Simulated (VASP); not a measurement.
# AlN (P6_3mc) in VASP: G0W0 quasiparticle levels with PBE

Aim: the G0W0 quasiparticle levels of AlN with PBE.

Program: VASP 6.6.1. These are calculated values, not measurements. Logs are shortened: lines on timing, memory, paths and dates and some standing lists are left out, and cuts for length are marked.

**1. The cell of the first run**

Symmetry: P6_3mc, No. 186, hexagonal system. Conventional cell: a = 3.107 Å, b = 3.107 Å, c = 4.979 Å, α = 90.00°, β = 90.00°, γ = 120.00°. Within 2.5 Å of Al (site symmetry 3m) lie 4 N at 1.89 to 1.90 Å. Within 2.5 Å of N (site symmetry 3m) lie 4 Al at 1.89 to 1.90 Å.

**2. G0W0 quasiparticle levels, PBE**

POSCAR reads:

```
AlN
1.0
    3.1066945025      0.0000000000      0.0000000000
   -1.5533472512      2.6904763609      0.0000000000
    0.0000000000      0.0000000000      4.9785885509
Al N
2 2
Direct
    0.3333333333      0.6666666667     -0.0007956041
    0.6666666667      0.3333333333      0.4992043959
    0.3333333333      0.6666666667      0.3807956041
    0.6666666667      0.3333333333      0.8807956041
```

INCAR.step1 reads:

```
PREC = Accurate ; ENCUT = 500
EDIFF = 1E-8 ; ISMEAR = 0
SIGMA = 0.01 ; LREAL = F
LASPH = T ; NELM = 60
ALGO = Normal ; LWAVE = T
LCHARG = F ; GGA = PE
```

INCAR.step2 reads:

```
PREC = Accurate ; ENCUT = 500
EDIFF = 1E-8 ; ISMEAR = 0
SIGMA = 0.01 ; LREAL = F
LASPH = T ; NELM = 1
ALGO = Exact ; LWAVE = T
LCHARG = F ; GGA = PE
NBANDS = 63 ; LOPTICS = T
ISTART = 1
```

INCAR.step3 reads:

```
PREC = Accurate ; ENCUT = 500
EDIFF = 1E-8 ; ISMEAR = 0
SIGMA = 0.01 ; LREAL = F
LASPH = T ; ALGO = EVGW0
LWAVE = F ; LCHARG = F
GGA = PE ; NELMGW = 1
NBANDS = 63 ; ENCUTGW = 150.0
NOMEGA = 96 ; PRECFOCK = Fast
ISTART = 1 ; NBANDSGW = 16
OMEGAMAX = 20
```

KPOINTS reads:

```
regular mesh
0
Gamma
  6 6 4
```

Potentials or basis: VASP PAW PBE potentials, release 64 (Al_GW, N_GW).

Started as:

```sh
cat potpaw_PBE.64/Al_GW/POTCAR potpaw_PBE.64/N_GW/POTCAR > POTCAR
cp INCAR.step1 INCAR
mpirun -np 1 vasp_std > vasp.out
cp INCAR.step2 INCAR
mpirun -np 1 vasp_std > vasp.out
cp INCAR.step3 INCAR
mpirun -np 1 vasp_std > vasp.out
```

OUTCAR:

```text
PREC = Accurate
   ENCUT = 500
   EDIFF = 1E-8
   ISMEAR = 0
   LREAL = F
   LASPH = T
   GGA = PE
   NELMGW = 1
   ENCUTGW = 150.0
   PRECFOCK = Fast
   ISTART = 1

 ion  position               nearest neighbor table
   1  0.333  0.667  0.999-   4 1.89   4 1.89   4 1.89   3 1.90
   2  0.667  0.333  0.499-   3 1.89   3 1.89   3 1.89   4 1.90
   3  0.333  0.667  0.381-   2 1.89   2 1.89   2 1.89   1 1.90
   4  0.667  0.333  0.881-   1 1.89   1 1.89   1 1.89   2 1.90

  LATTYP: Found a hexagonal cell.
 ALAT       =     3.1066945025
 C/A-ratio  =     1.6025356040

  Lattice vectors:

 A1 = (   3.1066945025,   0.0000000000,   0.0000000000)
 A2 = (  -1.5533472512,   2.6904763609,   0.0000000000)
 A3 = (   0.0000000000,   0.0000000000,   4.9785885509)

Analysis of symmetry for initial positions (statically):
=====================================================================
 Subroutine PRICEL returns:
 Original cell was already a primitive cell.

 Routine SETGRP: Setting up the symmetry group for a
 hexagonal supercell.

 Subroutine GETGRP returns: Found 12 space group operations
 (whereof  6 operations were pure point group operations)
 out of a pool of 24 trial point group operations.

The static configuration has the point symmetry C_3v.
 The point group associated with its full space group is C_6v.

Analysis of symmetry for dynamics (positions and initial velocities):
=====================================================================
 Subroutine PRICEL returns:
 Original cell was already a primitive cell.

 Routine SETGRP: Setting up the symmetry group for a
 hexagonal supercell.

 Subroutine GETGRP returns: Found 12 space group operations
 (whereof  6 operations were pure point group operations)
 out of a pool of 24 trial point group operations.

The dynamic configuration has the point symmetry C_3v.
 The point group associated with its full space group is C_6v.

 Subroutine INISYM returns: Found 12 space group operations
 (whereof  6 operations are pure point group operations),
 and found     1 'primitive' translations

[... 59 lines left out ...]
  0.166667  0.166667  0.000000      6.000000
  0.333333  0.166667  0.000000     12.000000
[... 13 lines left out ...]
  0.333333  0.166667  0.500000     12.000000
  0.333333  0.333333  0.500000      2.000000
   k-points           NKPTS =     21   k-points in BZ     NKDIM =    144   number of bands    NBANDS=     63
   number of dos      NEDOS =    301   number of ions     NIONS =      4
   total plane-waves  NPLWV =  20736
   dimension x,y,z NGX =    24 NGY =   24 NGZ =   36
   dimension x,y,z NGXF=    48 NGYF=   48 NGZF=   72
   ions per type =               2   2
   NGX,Y,Z   is equivalent  to a cutoff of  12.84, 12.84, 12.02 a.u.
   NGXF,Y,Z  is equivalent  to a cutoff of  25.69, 25.69, 24.04 a.u.
 SYSTEM =  unknown system
   PREC   = accura    normal or accurate (medium, high low for compatibility)
   ISTART =      1    job   : 0-new  1-cont  2-samecut
   ICHARG =      0    charge: 1-file 2-atom 10-const
   ISPIN  =      1    spin polarized calculation?
   LNONCOLLINEAR =      F non collinear calculations
   LSORBIT =      F    spin-orbit coupling
   LASPH  =      T    aspherical Exc in radial PAW
   ENCUT  =  500.0 eV  36.75 Ry    6.06 a.u.   5.66  5.66  9.08*2*pi/ulx,y,z
   NELM   =     60;   NELMIN=  2; NELMDL=  0     # of ELM steps
   EDIFF  = 0.1E-07   stopping-criterion for ELM
   LREAL  =      F    real-space projection
   EDIFFG = 0.1E-06   stopping-criterion for IOM
   NSW    =      0    number of steps for IOM
   IBRION =     -1    ionic relax: 0-MD 1-quasi-New 2-CG
   NFREE  =      0    steps in history (QN), initial steepest desc. (CG)
   ISIF   =      0    stress and relaxation
   ISYM   =      3    0-nonsym 1-usesym 2-fastsym
   POTIM  = 0.5000    time-step for ionic-motion
   TEBEG  =    0.0;   TEEND  =   0.0 temperature during run
   PSTRESS=    0.0 pullay stress
   NELECT =      16.0000    total number of electrons
   NUPDOWN=      -1.0000    fix difference up-down
   EMIN   =  10.00;   EMAX   =-10.00  energy-range for DOS
   EFERMI =   0.00;   METHOD = LEGACY
   ISMEAR =     0;   SIGMA  =   0.01  broadening in eV -4-tet -1-fermi 0-gaus
   EFERMI_NEDOS =   21; number of points for ismear=-14 and -15
   IALGO  =     38    algorithm
   IMIX   =      4    mixing-type and parameters
     AMIX     =   0.40;   BMIX     =  1.00
     AMIX_MAG =   1.60;   BMIX_MAG =  1.00
  volume/ion in A,a.u.               =      10.40        70.21
  Fermi-wavevector in a.u.,A,eV,Ry     =   1.190429  2.249585 19.281105  1.417121
  Thomas-Fermi vector in A             =   2.326514
   LORBIT       =      0    0 simple, 1 ext, 2 COOP (PROOUT), +10 PAW based schemes
   GGA     = PE    functional components
   LHFCALC =     T    Hartree Fock is set to
   PRECFOCK=fast      Normal, Fast or Accurate (Low or Medium for compatibility)
   ENCUT4O =  -1.0   cutoff for four orbital integrals eV
   NKREDX  =     1    reduce k-point grid by
   NKREDY  =     1    reduce k-point grid by
   NKREDZ  =     1    reduce k-point grid by
   AEXX    =    1.0000 exact exchange contribution
   HFSCREEN=    0.0000 screening length (either q_TF or 0.3 A-1)
   HFSCREENC=   0.0000 screening length for correlation (either q_TF or 0.3 A-1)
   ENCUTFOCK=  -1.0 apply spherical cutoff to Coloumb kernel
   IVDW    =     0    specifies the selected vdW correction
   LEPSILON=     F    determine dielectric tensor
   LRPA    =     F    only Hartree local field effects (RPA)
   LRPAFORCE           =     F    calculate RPA forces
   ENCUTGW             = 150.0    cutoff for response function in eV
   ENCUTGWSOFT         = 120.0    soft cutoff for Coulomb kernel in GW response function in eV
   ENCUTLF             =  -1.0    cutoff for local field effects
   NELMGW              =     1    number of iterations in solving QP/BSE equation
   NELMHF              =     1    number of iterations in the inner HF iteration
   NKREDLFX            =     1    NKREDLFY  =   1   NKREDLFZ  =   1
 non-spin polarized calculation
 Gauss-broadening in eV      SIGMA  =   0.01
  energy-cutoff  :      500.00
  volume of cell :       41.61
 maximum number of plane-waves:      1087
 NGX is ok and might be reduce to    24
  NGX = 14; NGY = 14; NGZ = 24
   NGX = 11   NGY = 11   NGZ = 19
 maximum number of plane-waves:       183
 NGX is ok and might be reduce to    14

 QP shifts <psi_nk| G(iteration)W_0 |psi_nk>: iteration 1
 for sc-GW calculations column KS-energies equals QP-energies in previous step
 and V_xc(KS)=  KS-energies - (<T + V_ion + V_H > + <T+V_H+V_ion>^1  + <V_x>^1)

 k-point   1 :       0.0000    0.0000    0.0000
  band No.  KS-energies  QP-energies   sigma(KS)   V_xc(KS)     V^pw_x(r,r')   Z            occupation Imag(sigma)

      1     -10.0500     -11.3352     -16.5739     -14.7991     -24.7856       0.7242       2.0000       1.2449
      2      -7.8952      -8.9985     -17.8867     -16.3528     -25.8761       0.7193       2.0000       0.9952
      3      -0.8540      -1.9144     -14.1216     -12.6498     -18.5340       0.7205       2.0000       0.1362
      4       4.3017       3.6636     -17.1394     -16.3214     -20.6263       0.7801       2.0000       0.0467
      5       4.3017       3.6636     -17.1394     -16.3214     -20.6263       0.7801       2.0000       0.0467
      6       4.9515       4.4213     -17.4597     -16.7841     -20.8179       0.7847       2.0000       0.0445
[... 395 lines left out ...]
      2      -7.4921      -8.5826     -18.1920     -16.7119     -26.1469       0.7367       2.0000       0.9736
      3       0.3166      -0.6962     -14.8405     -13.4721     -18.9846       0.7402       2.0000       0.0990
      4       0.3166      -0.6962     -14.8405     -13.4721     -18.9846       0.7402       2.0000       0.0990
      5       1.2860       0.2564     -14.7994     -13.4445     -18.5654       0.7599       2.0000       0.0762
      6       1.2860       0.2564     -14.7994     -13.4445     -18.5654       0.7599       2.0000       0.0762
[... 8 lines left out ...]
     15      19.0099      20.0971      -8.7824     -10.1413      -3.9145       0.8001       0.0000      -0.1423
     16      19.0099      20.0971      -8.7824     -10.1413      -3.9145       0.8001       0.0000      -0.1423
```

OUTCAR.step2:

```text
PREC = Accurate
   ENCUT = 500
   EDIFF = 1E-8
   ISMEAR = 0
   LREAL = F
[... 1044 lines left out ...]
     0.00000     4.61616     4.61616     4.77002     0.00000     0.00000    -0.00000
     0.93086     4.65992     4.65992     4.81903     0.00000     0.00000    -0.00000
     1.86172     4.80228     4.80228     4.97955     0.00000     0.00000    -0.00000
     2.79258     5.08121     5.08121     5.29991     0.00000     0.00000    -0.00000
     3.72343     5.62905     5.62905     5.98485     0.00000     0.00000    -0.00000
     4.65429     5.68498     5.68498     6.30948     0.00000     0.00000    -0.00000
[... 92 lines left out ...]
    91.22413     0.93792     0.93792     0.93837    -0.00000    -0.00000     0.00000
    92.15499     0.93931     0.93931     0.93975    -0.00000    -0.00000     0.00000
```

It took 4.2 min on 1 thread of Intel Xeon 6975P-C (Granite Rapids), shared host; peak memory 0.66 GiB.

What came out:

- Quasiparticle gap: 5.74 eV
- Least direct quasiparticle gap: 5.74 eV
- Band gap of the starting levels on the mesh: 4.24 eV
- Least direct gap of the starting levels on the mesh: 4.24 eV

Caveat: the k points lie up to 0.39 Å⁻¹ apart; bands, screening cutoff and mesh are small and nothing is extrapolated, so the quasiparticle values aren't converged.
